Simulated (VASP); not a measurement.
# CsSrF3 (Pm-3m) in VASP: further runs, part 2 of 2

VASP 6.6.1. Earlier steps stand in the parts before.

## Step 3: Relaxation of the atoms, LDA

Input file INCAR:

```
SYSTEM = CsSrF3
PREC = Accurate
ENCUT = 520
EDIFF = 1E-7
ISMEAR = 0
SIGMA = 0.01
LREAL = .FALSE.
LASPH = .TRUE.
NELM = 120
ALGO = Normal
ISIF = 2
LWAVE = .FALSE.
LCHARG = .FALSE.
IBRION = 2
NSW = 80
EDIFFG = -0.01
GGA_COMPAT = .FALSE.
NELMIN = 4
```

Input file KPOINTS:

```
regular mesh
0
G
  3 3 3
  0 0 0
```

Input file POSCAR:

```
CsSrF3
1.0
    4.7632470000      0.0000000000      0.0000000000
    0.0000000000      4.7632470000      0.0000000000
    0.0000000000      0.0000000000      4.7632470000
Cs Sr F
1 1 3
Direct
    0.0000000000      0.0000000000      0.0000000000
    0.5000000000      0.5000000000      0.5000000000
    0.0000000000      0.5000000000      0.5000000000
    0.5000000000      0.0000000000      0.5000000000
    0.5000000000      0.5000000000      0.0000000000
```

Potentials or basis: VASP PAW LDA potentials, release 64 (Cs_sv, Sr_sv, F).

Run with:

```bash
$ cat potpaw_LDA.64/Cs_sv/POTCAR potpaw_LDA.64/Sr_sv/POTCAR potpaw_LDA.64/F/POTCAR > POTCAR
$ mpirun -np 1 vasp_std > vasp.out
```

OUTCAR:

```text
SYSTEM = CsSrF3
   PREC = Accurate
   ENCUT = 520
   EDIFF = 1E-7
   ISMEAR = 0
   LREAL = .FALSE.
   LASPH = .TRUE.
   NELM = 120
   ISIF = 2
   IBRION = 2
   NSW = 80
   EDIFFG = -0.01
   NELMIN = 4

 ion  position               nearest neighbor table
   1  0.000  0.000  0.000-   2 4.13   2 4.13   2 4.13   2 4.13   2 4.13   2 4.13   2 4.13   2 4.13

   2  0.500  0.500  0.500-   3 2.38   4 2.38   5 2.38   5 2.38   4 2.38   3 2.38   1 4.13   1 4.13
                             1 4.13   1 4.13   1 4.13   1 4.13   1 4.13   1 4.13
   3  0.000  0.500  0.500-   2 2.38   2 2.38
   4  0.500  0.000  0.500-   2 2.38   2 2.38
   5  0.500  0.500  0.000-   2 2.38   2 2.38

  LATTYP: Found a simple cubic cell.
 ALAT       =     4.7632470000

  Lattice vectors:

 A1 = (   4.7632470000,   0.0000000000,   0.0000000000)
 A2 = (   0.0000000000,   4.7632470000,   0.0000000000)
 A3 = (   0.0000000000,   0.0000000000,   4.7632470000)

Analysis of symmetry for initial positions (statically):
=====================================================================
[... 160 lines left out ...]

 val. band max:       -2.4984367549   @ k =   0.0000   0.0000   0.0000
 cond. band min:       3.5343726237   @ k =   0.0000   0.0000   0.0000
 fundamental gap:      6.0328093787
 Fermi energy:        -2.4317650071

 k-point     1 :       0.0000    0.0000    0.0000
  band No.  band energies     occupation
      1     -32.0973      2.00000
      2     -21.0872      2.00000
      3     -21.0077      2.00000
      4     -21.0077      2.00000
      5     -20.1909      2.00000
      6     -14.4933      2.00000
[... 97 lines left out ...]
     23       6.2150      0.00000
     24       6.7291      0.00000

------------------------ aborting loop because EDIFF is reached ----------------------------------------

  FORCE on cell =-STRESS in cart. coord.  units (eV):
  Direction    XX          YY          ZZ          XY          YZ          ZX
  --------------------------------------------------------------------------------------
  -------------------------------------------------------------------------------------
  Total       -2.0129883     -2.0129883     -2.0129883      0.0000000      0.0000000      0.0000000
  in kB      -29.8430029    -29.8430029    -29.8430029      0.0000000      0.0000000      0.0000000
  external PRESSURE =     -29.8430029 kB  Pullay stress =       0.0000000 kB

 VOLUME and BASIS-vectors are now :
 -----------------------------------------------------------------------------
  energy-cutoff  :      520.00
  volume of cell :      108.07
      direct lattice vectors                 reciprocal lattice vectors
     4.763247000  0.000000000  0.000000000     0.209940824  0.000000000  0.000000000
     0.000000000  4.763247000  0.000000000     0.000000000  0.209940824  0.000000000
     0.000000000  0.000000000  4.763247000     0.000000000  0.000000000  0.209940824

 POSITION                                       TOTAL-FORCE (eV/Angst)
 -----------------------------------------------------------------------------------
      0.00000      0.00000      0.00000         0.000000      0.000000      0.000000
      2.38162      2.38162      2.38162         0.000000      0.000000      0.000000
      0.00000      2.38162      2.38162         0.000000      0.000000      0.000000
      2.38162      0.00000      2.38162         0.000000      0.000000      0.000000
      2.38162      2.38162      0.00000         0.000000      0.000000      0.000000
 -----------------------------------------------------------------------------------
    total drift:                                0.000000      0.000000      0.000000

  FREE ENERGIE OF THE ION-ELECTRON SYSTEM (eV)
  ---------------------------------------------------
  free  energy   TOTEN  =       -27.1206087779 eV

  energy  without entropy=      -27.1206087779  energy(sigma->0) =      -27.12060878

 reached required accuracy - stopping structural energy minimisation
```

OSZICAR:

```text
N       E                     dE             d eps       ncg     rms          rms(c)
DAV:   1     0.291085053357E+03    0.29109E+03   -0.22157E+04   192   0.157E+03
DAV:   2    -0.123342525635E+02   -0.30342E+03   -0.29507E+03   256   0.332E+02
DAV:   3    -0.298046175198E+02   -0.17470E+02   -0.17440E+02   240   0.875E+01
DAV:   4    -0.304095714155E+02   -0.60495E+00   -0.60477E+00   328   0.106E+01
DAV:   5    -0.304143720826E+02   -0.48007E-02   -0.48006E-02   232   0.948E-01    0.211E+01
DAV:   6    -0.273451361563E+02    0.30692E+01   -0.14170E+01   208   0.291E+01    0.186E+01
DAV:   7    -0.272490451040E+02    0.96091E-01   -0.14257E+00   264   0.700E+00    0.895E+00
DAV:   8    -0.271383065660E+02    0.11074E+00   -0.20294E-01   256   0.361E+00    0.153E+00
DAV:   9    -0.271217653743E+02    0.16541E-01   -0.82794E-02   248   0.154E+00    0.471E-01
DAV:  10    -0.271207273346E+02    0.10380E-02   -0.13275E-02   256   0.736E-01    0.277E-01
DAV:  11    -0.271206165403E+02    0.11079E-03   -0.68190E-04   256   0.178E-01    0.317E-02
DAV:  12    -0.271206082625E+02    0.82778E-05   -0.89948E-05   288   0.525E-02    0.100E-02
DAV:  13    -0.271206087498E+02   -0.48732E-06   -0.77873E-06   264   0.176E-02    0.301E-03
DAV:  14    -0.271206088183E+02   -0.68545E-07   -0.15330E-06   232   0.751E-03    0.216E-03
DAV:  15    -0.271206087779E+02    0.40460E-07   -0.27226E-07   192   0.320E-03
   1 F= -.27120609E+02 E0= -.27120609E+02  d E =-.271206E+02
```

CONTCAR:

```text
CsSrF3
   1.00000000000000
     4.7632469999999998    0.0000000000000000    0.0000000000000000
     0.0000000000000000    4.7632469999999998    0.0000000000000000
     0.0000000000000000    0.0000000000000000    4.7632469999999998
  Cs              Sr              F
     1     1     3
Direct
     0.0000000000000000    0.0000000000000000    0.0000000000000000
     0.5000000000000000    0.5000000000000000    0.5000000000000000
     0.0000000000000000    0.5000000000000000    0.5000000000000000
     0.5000000000000000    0.0000000000000000    0.5000000000000000
     0.5000000000000000    0.5000000000000000    0.0000000000000000

  0.00000000E+00  0.00000000E+00  0.00000000E+00
  0.00000000E+00  0.00000000E+00  0.00000000E+00
  0.00000000E+00  0.00000000E+00  0.00000000E+00
  0.00000000E+00  0.00000000E+00  0.00000000E+00
  0.00000000E+00  0.00000000E+00  0.00000000E+00
```

Wall time 9.4 s (1 thread of Intel Xeon 8481C, shared host); peak memory 0.17 GiB.

Results:

```
Free energy             : -27.1206 eV
Pressure after relaxing : -3.0 GPa
Band gap on the k mesh  : 6.03 eV
```

Final structure:
```yaml
crystal:
  lattice:
    - [4.76325, 0.00000, 0.00000]
    - [0.00000, 4.76325, 0.00000]
    - [0.00000, 0.00000, 4.76325]
  atoms:
    - { symbol: Cs, position: [0.00000, 0.00000, 0.00000] }
    - { symbol: Sr, position: [0.50000, 0.50000, 0.50000] }
    - { symbol: F, position: [0.00000, 0.50000, 0.50000] }
    - { symbol: F, position: [0.50000, 0.00000, 0.50000] }
    - { symbol: F, position: [0.50000, 0.50000, 0.00000] }
```

Levels at points of the mesh, in eV from the valence-band top:
```tsv
k point	band 18	band 19	band 20	band 21	band 22	band 23
(0.00, 0.00, 0.00)	0.00	0.00	0.00	6.03	7.56	7.56
```

Caveat: the k points lie up to 0.44 Å⁻¹ apart; the relaxation stopped at its first step, so nothing moved; spin-orbit coupling is left out, which moves the levels of the heavy elements.
